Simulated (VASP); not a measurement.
A run of VASP 6.6.1 is set up as follows.

File INCAR:

```
SYSTEM = Mn
PREC = Accurate
ENCUT = 520
EDIFF = 1E-6
ISMEAR = -1
SIGMA = 0.1
LREAL = .FALSE.
LASPH = .TRUE.
NELM = 100
ALGO = Normal
ISIF = 2
LWAVE = .FALSE.
LCHARG = .FALSE.
GGA = PS
NBANDS = 26
```

The input KPOINTS:

```
regular mesh
0
G
  11 11 15
  0 0 0
```

POSCAR

```
Mn
1.0
    3.9078028536      0.0000000000      0.0000000000
   -1.9539014268      3.3842565443      0.0000000000
    0.0000000000      0.0000000000      2.4528542549
Mn
3
Direct
    0.0000000000      1.0000000000      0.0000000000
    0.3333333333      0.6666666667      0.5000000000
    0.6666666667      0.3333333333      0.5000000000
```

Potentials or basis: VASP PAW PBE potentials, release 64 (Mn_pv).

Launch:

```console
$ cat potpaw_PBE.64/Mn_pv/POTCAR > POTCAR
$ mpirun -np 1 vasp_std > vasp.out
```

Task: What does it give for the band gap on the k mesh?

Result: Zero (an odd number of electrons rules out a gap without spin polarisation).

Task: Predict the pressure.

Result: -10.8 GPa.

Stress tensor (GPa, compression positive):
```
-11.11   0.00   0.00
  0.00 -11.11   0.00
  0.00   0.00 -10.28
```

Caveat: the cell stands under tension; the PAW data sets were made with another functional, which shifts forces and pressure a little; the run has no spin polarisation. Spin polarisation is off, so any magnetic state and its effect on volume and gap are missing.

The PBEsol single point behind this (3 atoms in its input) needed 2.9 min of wall time on one MPI rank of Intel Xeon 8259CL. The host was shared with other jobs.
